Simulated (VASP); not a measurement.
# CdS (I-4m2) in VASP: a series of runs

Runs on CdS. Level: PBE. Tasks: electric field gradients.

Everything below comes from runs of VASP 6.6.1. Logs are shortened: lines on timing, memory, paths and dates and some standing lists are left out, and cuts for length are marked.

## (1) The cell of the first run

Symmetry: I-4m2, No. 119, tetragonal system. Conventional cell: a = 4.162 Å, b = 4.162 Å, c = 5.768 Å, α = 90.00°, β = 90.00°, γ = 90.00°. Within 3.3 Å of Cd (site symmetry -4m2) lie 4 S at 2.53 Å. S (site symmetry -4m2) has 4 Cd at 2.53 Å within 3.3 Å.

## (2) Electric field gradients, PBE (zz strain of -2 %)

INCAR

```
PREC = Accurate
ENCUT = 400
EDIFF = 1E-8
ISMEAR = -1
SIGMA = 0.02
LREAL = False
LASPH = True
NELM = 120
ALGO = Normal
ISIF = 2
LWAVE = False
LCHARG = False
GGA = PE
LEFG = True
NBANDS = 16
GGA_COMPAT = False
```

KPOINTS

```
Automatic mesh
0
Gamma
  7 7 7
```

POSCAR

```
CdS
1.0
    0.0000000000      2.9429534649      2.8840943956
    2.9429534649      0.0000000000      2.8840943956
    2.9429534649      2.9429534649      0.0000000000
Cd S
1 1
Direct
    0.0000000000      0.0000000000      0.0000000000
    0.7500000000      0.7500000000      0.7500000000
```

Potentials or basis: VASP PAW PBE potentials, release 64 (Cd, S).

The run is started by

```bash
cat potpaw_PBE.64/Cd/POTCAR potpaw_PBE.64/S/POTCAR > POTCAR
mpirun -np 1 vasp_std > vasp.out
```

OUTCAR:

```text
PREC = Accurate
   ENCUT = 400
   EDIFF = 1E-8
   ISMEAR = -1
   LREAL = False
   LASPH = True
   NELM = 120
   ISIF = 2
   GGA = PE

 ion  position               nearest neighbor table
   1  0.000  0.000  0.000-   2 2.53   2 2.53   2 2.53   2 2.53
   2  0.750  0.750  0.750-   1 2.53   1 2.53   1 2.53   1 2.53

  LATTYP: Found a body centered tetragonal cell.
 ALAT       =     4.1619647035
 C/A-ratio  =     1.3859292911

  Lattice vectors:

 A1 = (   0.0000000000,  -2.9429534649,  -2.8840943956)
 A2 = (   0.0000000000,   2.9429534649,  -2.8840943956)
 A3 = (   2.9429534649,   0.0000000000,   2.8840943956)

Analysis of symmetry for initial positions (statically):
=====================================================================
 Subroutine PRICEL returns:
 Original cell was already a primitive cell.

 Routine SETGRP: Setting up the symmetry group for a
 body centered tetragonal supercell.

 Subroutine GETGRP returns: Found  8 space group operations
 (whereof  8 operations were pure point group operations)
 out of a pool of 16 trial point group operations.

The static configuration has the point symmetry D_2d.

Analysis of symmetry for dynamics (positions and initial velocities):
=====================================================================
 Subroutine PRICEL returns:
 Original cell was already a primitive cell.

 Routine SETGRP: Setting up the symmetry group for a
 body centered tetragonal supercell.

 Subroutine GETGRP returns: Found  8 space group operations
 (whereof  8 operations were pure point group operations)
 out of a pool of 16 trial point group operations.

The dynamic configuration has the point symmetry D_2d.

 Subroutine INISYM returns: Found  8 space group operations
 (whereof  8 operations are pure point group operations),
 and found     1 'primitive' translations

----------------------------------------------------------------------------------------

                                     Primitive cell

  volume of cell :      49.9581

  direct lattice vectors                    reciprocal lattice vectors
     0.000000000  2.942953465  2.884094396    -0.169897352  0.169897352  0.173364645
     2.942953465  0.000000000  2.884094396     0.169897352 -0.169897352  0.173364645
     2.942953465  2.942953465  0.000000000     0.169897352  0.169897352 -0.173364645

  length of vectors
     4.120555251  4.120555251  4.161964703     0.296286213  0.296286213  0.296286213

  position of ions in fractional coordinates (direct lattice)
     0.000000000  0.000000000  0.000000000
     0.750000000  0.750000000  0.750000000

  ion indices of the primitive-cell ions
   primitive index   ion index
                 1           1
                 2           2

----------------------------------------------------------------------------------------

 KPOINTS: Automatic mesh

Automatic generation of k-mesh.
 Grid dimensions read from file:
 generate k-points for:    7    7    7

 Generating k-lattice:

  Cartesian coordinates                     Fractional coordinates (reciprocal lattice)
    -0.024271050  0.024271050  0.024766378     0.142857143  0.000000000  0.000000000
     0.024271050 -0.024271050  0.024766378     0.000000000  0.142857143  0.000000000
     0.024271050  0.024271050 -0.024766378     0.000000000  0.000000000  0.142857143

  Length of vectors
     0.042326602  0.042326602  0.042326602

  Shift w.r.t. Gamma in fractional coordinates (k-lattice)
     0.000000000  0.000000000  0.000000000

 Subroutine IBZKPT returns following result:
 ===========================================

 Found     40 irreducible k-points:

 Following reciprocal coordinates:
            Coordinates               Weight
  0.000000  0.000000  0.000000      1.000000
  0.142857  0.000000  0.000000      8.000000
  0.285714 -0.000000  0.000000      8.000000
  0.428571 -0.000000  0.000000      8.000000
  0.142857  0.142857  0.000000      2.000000
  0.285714  0.142857  0.000000      8.000000
[... 16 lines left out ...]
  0.428571  0.285714  0.142857      8.000000
 -0.428571  0.285714  0.142857     16.000000
 [... further k-points ...]
   k-points           NKPTS =     40   k-points in BZ     NKDIM =     40   number of bands    NBANDS=     16
   number of dos      NEDOS =    301   number of ions     NIONS =      2
   total plane-waves  NPLWV =  21952
   dimension x,y,z NGX =    28 NGY =   28 NGZ =   28
   dimension x,y,z NGXF=    56 NGYF=   56 NGZF=   56
   ions per type =               1   1
   NGX,Y,Z   is equivalent  to a cutoff of  11.30, 11.30, 11.18 a.u.
   NGXF,Y,Z  is equivalent  to a cutoff of  22.59, 22.59, 22.37 a.u.
 SYSTEM =  unknown system
   PREC   = accura    normal or accurate (medium, high low for compatibility)
   ISTART =      0    job   : 0-new  1-cont  2-samecut
   ICHARG =      2    charge: 1-file 2-atom 10-const
   ISPIN  =      1    spin polarized calculation?
   LNONCOLLINEAR =      F non collinear calculations
   LSORBIT =      F    spin-orbit coupling
   LASPH  =      T    aspherical Exc in radial PAW
   ENCUT  =  400.0 eV  29.40 Ry    5.42 a.u.   6.72  6.72  6.79*2*pi/ulx,y,z
   NELM   =    120;   NELMIN=  2; NELMDL= -5     # of ELM steps
   EDIFF  = 0.1E-07   stopping-criterion for ELM
   LREAL  =      F    real-space projection
   EDIFFG = 0.1E-06   stopping-criterion for IOM
   NSW    =      0    number of steps for IOM
   IBRION =     -1    ionic relax: 0-MD 1-quasi-New 2-CG
   NFREE  =      0    steps in history (QN), initial steepest desc. (CG)
   ISIF   =      2    stress and relaxation
   ISYM   =      2    0-nonsym 1-usesym 2-fastsym
   POTIM  = 0.5000    time-step for ionic-motion
   TEBEG  =    0.0;   TEEND  =   0.0 temperature during run
   PSTRESS=    0.0 pullay stress
   NELECT =      18.0000    total number of electrons
   NUPDOWN=      -1.0000    fix difference up-down
   EMIN   =  10.00;   EMAX   =-10.00  energy-range for DOS
   EFERMI =   0.00;   METHOD = LEGACY
   ISMEAR =    -1;   SIGMA  =   0.02  broadening in eV -4-tet -1-fermi 0-gaus
   EFERMI_NEDOS =   21; number of points for ismear=-14 and -15
   IALGO  =     38    algorithm
   IMIX   =      4    mixing-type and parameters
     AMIX     =   0.40;   BMIX     =  1.00
     AMIX_MAG =   1.60;   BMIX_MAG =  1.00
  volume/ion in A,a.u.               =      24.98       168.57
  Fermi-wavevector in a.u.,A,eV,Ry     =   1.164922  2.201384 18.463700  1.357044
  Thomas-Fermi vector in A             =   2.301454
   LORBIT       =      0    0 simple, 1 ext, 2 COOP (PROOUT), +10 PAW based schemes
   GGA     = PE    functional components
   LHFCALC =     F    Hartree Fock is set to
   AEXX    =    0.0000 exact exchange contribution
   IVDW    =     0    specifies the selected vdW correction
   LEPSILON=     F    determine dielectric tensor
   LRPA    =     F    only Hartree local field effects (RPA)
 non-spin polarized calculation
  energy-cutoff  :      400.00
  volume of cell :       49.96
 maximum number of plane-waves:       925
   NGX = 13   NGY = 13   NGZ = 13

 number of electron      17.9999989 magnetization

 Free energy of the ion-electron system (eV)
  ---------------------------------------------------
  ext. energy  EPLUGINS =         0.00000000
  ---------------------------------------------------
  free energy    TOTEN  =        -6.12352092 eV

  energy without entropy =       -6.12352092  energy(sigma->0) =       -6.12352092

 E-fermi :   1.7346     XC(G=0):  -9.1178

 val. band max:        1.2947878490   @ k =   0.0000   0.0000   0.0000
 cond. band min:       2.3879895443   @ k =   0.0000   0.0000   0.0000
 fundamental gap:      1.0932016953
 Fermi energy:         1.7345941599

 k-point     1 :       0.0000    0.0000    0.0000
  band No.  band energies     occupation
      1     -11.0711      2.00000
      2      -6.4491      2.00000
      3      -6.4491      2.00000
      4      -6.4373      2.00000
      5      -5.9793      2.00000
      6      -5.9709      2.00000
[... 8 lines left out ...]
     15      12.6383      0.00000
     16      12.8683      0.00000
[... 419 lines left out ...]
 k-point    24 :      -0.4286    0.2857    0.1429
  band No.  band energies     occupation
      1     -10.5863      2.00000
      2      -6.2723      2.00000
      3      -6.2376      2.00000
      4      -6.0294      2.00000
      5      -5.9420      2.00000
      6      -5.5240      2.00000
[... 8 lines left out ...]
     15      13.6002      0.00000
     16      14.6832      0.00000

 [... further k-points ...]

------------------------ aborting loop because EDIFF is reached ----------------------------------------

  FORCE on cell =-STRESS in cart. coord.  units (eV):
  Direction    XX          YY          ZZ          XY          YZ          ZX
  --------------------------------------------------------------------------------------
  -------------------------------------------------------------------------------------
  Total        0.6922787      0.6922787      0.7918665      0.0000000      0.0000000      0.0000000
  in kB       22.2016527     22.2016527     25.3954724      0.0000000      0.0000000      0.0000000
  external PRESSURE =      23.2662593 kB  Pullay stress =       0.0000000 kB

 VOLUME and BASIS-vectors are now :
 -----------------------------------------------------------------------------
  energy-cutoff  :      400.00
  volume of cell :       49.96
      direct lattice vectors                 reciprocal lattice vectors
     0.000000000  2.942953465  2.884094396    -0.169897352  0.169897352  0.173364645
     2.942953465  0.000000000  2.884094396     0.169897352 -0.169897352  0.173364645
     2.942953465  2.942953465  0.000000000     0.169897352  0.169897352 -0.173364645

 POSITION                                       TOTAL-FORCE (eV/Angst)
 -----------------------------------------------------------------------------------
      0.00000      0.00000      0.00000         0.000000      0.000000     -0.000000
      4.41443      4.41443      4.32614        -0.000000     -0.000000      0.000000
 -----------------------------------------------------------------------------------
    total drift:                               -0.000000     -0.000000     -0.000000

  FREE ENERGIE OF THE ION-ELECTRON SYSTEM (eV)
  ---------------------------------------------------
  free  energy   TOTEN  =        -6.1235209167 eV

  energy  without entropy=       -6.1235209167  energy(sigma->0) =       -6.12352092

 Electric field gradients (V/A^2)
---------------------------------------------------------------------
 ion       V_xx      V_yy      V_zz      V_xy      V_xz      V_yz
---------------------------------------------------------------------
   1      -3.138    -3.138     6.275     0.001     0.003     0.003
   2       1.884     1.884    -3.768    -0.000     0.000     0.000
---------------------------------------------------------------------

 Electric field gradients after diagonalization (V/A^2)
 (convention: |V_zz| > |V_xx| > |V_yy|)
----------------------------------------------------------------------
 ion       V_xx      V_yy      V_zz     asymmetry (V_yy - V_xx)/ V_zz
----------------------------------------------------------------------
   1      -3.139    -3.136     6.275       0.000
   2       1.884     1.884    -3.768       0.000
----------------------------------------------------------------------

           NMR quadrupolar parameters

 Cq : quadrupolar parameter    Cq=e*Q*V_zz/h
 eta: asymmetry parameters     (V_yy - V_xx)/ V_zz
 Q  : nuclear electric quadrupole moment in mb (millibarn)
----------------------------------------------------------------------
 ion       Cq(MHz)       eta       Q (mb)
----------------------------------------------------------------------
   1       0.015       0.000       1.000
   2      -0.009       0.000       1.000
----------------------------------------------------------------------
```

Wall time 20 s (1 thread of Intel Xeon Platinum 8488C (Sapphire Rapids), shared host); peak memory 0.16 GiB.

Results:

```
Free energy                             : -6.1235 eV
Pressure                                : 2.3 GPa
Band gap on the k mesh                  : 1.09 eV
Largest electric field gradient by atom : Cd +6.3; S -3.8 V/Å²
```

Levels at points of the mesh, in eV from the valence-band top:
```csv
k point,band 6,band 7,band 8,band 9,band 10,band 11,band 12,band 13
"(0.00, 0.00, 0.00)",-7.27,-0.06,-0.06,0.00,1.09,6.51,6.51,6.51
```

Electric field gradients, principal values (V/Å²):
```csv
atom,least,middle,greatest (by size)
1 Cd,-3.136,-3.139,6.275
2 S,1.884,1.884,-3.768
```

Caveat: the cell differs from its parent crystal (zz strain of -2 %); without QUAD_EFG the Cq values of the log hold for a quadrupole moment of 1 mb, not for the nuclei.

## (3) Electric field gradients, PBE (zz strain of -2 %)

INCAR

```
SYSTEM = CdS
  PREC = Accurate
  ENCUT = 400
  EDIFF = 1E-8
  ISMEAR = -1
  SIGMA = 0.02
  LREAL = .False.
  LASPH = .True.
  NELM = 120
  ALGO = Normal
  ISIF = 2
  LWAVE = .False.
  LCHARG = .False.
  GGA = PE
  LEFG = .True.
  NBANDS = 16
  GGA_COMPAT = .False.
```

KPOINTS

```
Automatic mesh
0
Gamma
  7 7 7
  0 0 0
```

POSCAR is that of step 2.

Potentials or basis: VASP PAW PBE potentials, release 64 (Cd, S).

The run is started by

```bash
cat potpaw_PBE.64/Cd/POTCAR potpaw_PBE.64/S/POTCAR > POTCAR
mpirun -np 1 vasp_std > vasp.out
```

OUTCAR:

```text
SYSTEM = CdS
   PREC = Accurate
   ENCUT = 400
   EDIFF = 1E-8
   ISMEAR = -1
   LREAL = .False.
   LASPH = .True.
   NELM = 120
   ISIF = 2
   GGA = PE

 ion  position               nearest neighbor table
   1  0.000  0.000  0.000-   2 2.53   2 2.53   2 2.53   2 2.53
   2  0.750  0.750  0.750-   1 2.53   1 2.53   1 2.53   1 2.53

  LATTYP: Found a body centered tetragonal cell.
 ALAT       =     4.1619647035
 C/A-ratio  =     1.3859292911

  Lattice vectors:

 A1 = (   0.0000000000,  -2.9429534649,  -2.8840943956)
 A2 = (   0.0000000000,   2.9429534649,  -2.8840943956)
 A3 = (   2.9429534649,   0.0000000000,   2.8840943956)

Analysis of symmetry for initial positions (statically):
=====================================================================
 Subroutine PRICEL returns:
 Original cell was already a primitive cell.

 Routine SETGRP: Setting up the symmetry group for a
[... 645 lines left out ...]
  volume of cell :       49.96
      direct lattice vectors                 reciprocal lattice vectors
     0.000000000  2.942953465  2.884094396    -0.169897352  0.169897352  0.173364645
     2.942953465  0.000000000  2.884094396     0.169897352 -0.169897352  0.173364645
     2.942953465  2.942953465  0.000000000     0.169897352  0.169897352 -0.173364645

 POSITION                                       TOTAL-FORCE (eV/Angst)
 -----------------------------------------------------------------------------------
      0.00000      0.00000      0.00000         0.000000      0.000000     -0.000000
      4.41443      4.41443      4.32614        -0.000000     -0.000000      0.000000
 -----------------------------------------------------------------------------------
    total drift:                               -0.000000     -0.000000     -0.000000

  FREE ENERGIE OF THE ION-ELECTRON SYSTEM (eV)
  ---------------------------------------------------
  free  energy   TOTEN  =        -6.1235209167 eV

  energy  without entropy=       -6.1235209167  energy(sigma->0) =       -6.12352092

 Electric field gradients (V/A^2)
---------------------------------------------------------------------
 ion       V_xx      V_yy      V_zz      V_xy      V_xz      V_yz
---------------------------------------------------------------------
   1      -3.138    -3.138     6.275     0.001     0.003     0.003
   2       1.884     1.884    -3.768    -0.000     0.000     0.000
---------------------------------------------------------------------

 Electric field gradients after diagonalization (V/A^2)
 (convention: |V_zz| > |V_xx| > |V_yy|)
----------------------------------------------------------------------
 ion       V_xx      V_yy      V_zz     asymmetry (V_yy - V_xx)/ V_zz
----------------------------------------------------------------------
   1      -3.139    -3.136     6.275       0.000
   2       1.884     1.884    -3.768       0.000
----------------------------------------------------------------------

           NMR quadrupolar parameters

 Cq : quadrupolar parameter    Cq=e*Q*V_zz/h
 eta: asymmetry parameters     (V_yy - V_xx)/ V_zz
 Q  : nuclear electric quadrupole moment in mb (millibarn)
----------------------------------------------------------------------
 ion       Cq(MHz)       eta       Q (mb)
----------------------------------------------------------------------
   1       0.015       0.000       1.000
   2      -0.009       0.000       1.000
----------------------------------------------------------------------
```

OSZICAR:

```text
N       E                     dE             d eps       ncg     rms          rms(c)
DAV:   1     0.943435437953E+02    0.94344E+02   -0.78503E+03  1288   0.829E+02
DAV:   2    -0.328108345118E+01   -0.97625E+02   -0.93092E+02  1592   0.235E+02
DAV:   3    -0.665051589234E+01   -0.33694E+01   -0.33643E+01  1576   0.460E+01
DAV:   4    -0.667034660938E+01   -0.19831E-01   -0.19829E-01  1656   0.336E+00
DAV:   5    -0.667061186247E+01   -0.26525E-03   -0.26525E-03  1592   0.364E-01    0.803E+00
DAV:   6    -0.614299690140E+01    0.52761E+00   -0.83623E-01  1944   0.115E+01    0.646E+00
DAV:   7    -0.612318773094E+01    0.19809E-01   -0.19496E-01  1672   0.302E+00    0.314E+00
DAV:   8    -0.612338309563E+01   -0.19536E-03   -0.17663E-02  1544   0.167E+00    0.304E-01
DAV:   9    -0.612331767466E+01    0.65421E-04   -0.19587E-03  1592   0.652E-01    0.599E-02
DAV:  10    -0.612344536860E+01   -0.12769E-03   -0.23547E-04  1656   0.151E-01    0.680E-02
DAV:  11    -0.612352737554E+01   -0.82007E-04   -0.13376E-04  1536   0.895E-02    0.249E-02
DAV:  12    -0.612352000774E+01    0.73678E-05   -0.23105E-05  1688   0.628E-02    0.998E-03
DAV:  13    -0.612352127676E+01   -0.12690E-05   -0.38659E-06  1584   0.114E-02    0.992E-03
DAV:  14    -0.612352095159E+01    0.32518E-06   -0.33383E-07  1768   0.358E-03    0.507E-03
DAV:  15    -0.612352093565E+01    0.15939E-07   -0.46763E-08  1504   0.133E-03    0.878E-04
DAV:  16    -0.612352091679E+01    0.18856E-07   -0.40071E-09  1280   0.397E-04    0.852E-05
DAV:  17    -0.612352091674E+01    0.55479E-10   -0.63425E-10   800   0.181E-04
   1 F= -.61235209E+01 E0= -.61235209E+01  d E =-.852055E-12
```

Wall time 20 s (1 thread of Intel Xeon Platinum 8488C (Sapphire Rapids), shared host); peak memory 0.16 GiB.

Results:

```yaml
Free_energy: -6.1235 eV
Pressure: 2.3 GPa
Band_gap_on_the_k_mesh: 1.09 eV
Largest_electric_field_gradient_by_atom: Cd +6.3; S -3.8 V/Å²
```

Stress tensor (GPa, compression positive):
```
2.22 0.00 0.00
0.00 2.22 0.00
0.00 0.00 2.54
```

Levels at points of the mesh, in eV from the valence-band top:
```csv
k point,band 6,band 7,band 8,band 9,band 10,band 11,band 12,band 13
"(0.00, 0.00, 0.00)",-7.27,-0.06,-0.06,0.00,1.09,6.51,6.51,6.51
```

Electric field gradients, principal values (V/Å²):
```tsv
atom	least	middle	greatest (by size)
1 Cd	-3.136	-3.139	6.275
2 S	1.884	1.884	-3.768
```

Caveat: the cell differs from its parent crystal (zz strain of -2 %); without QUAD_EFG the Cq values of the log hold for a quadrupole moment of 1 mb, not for the nuclei.
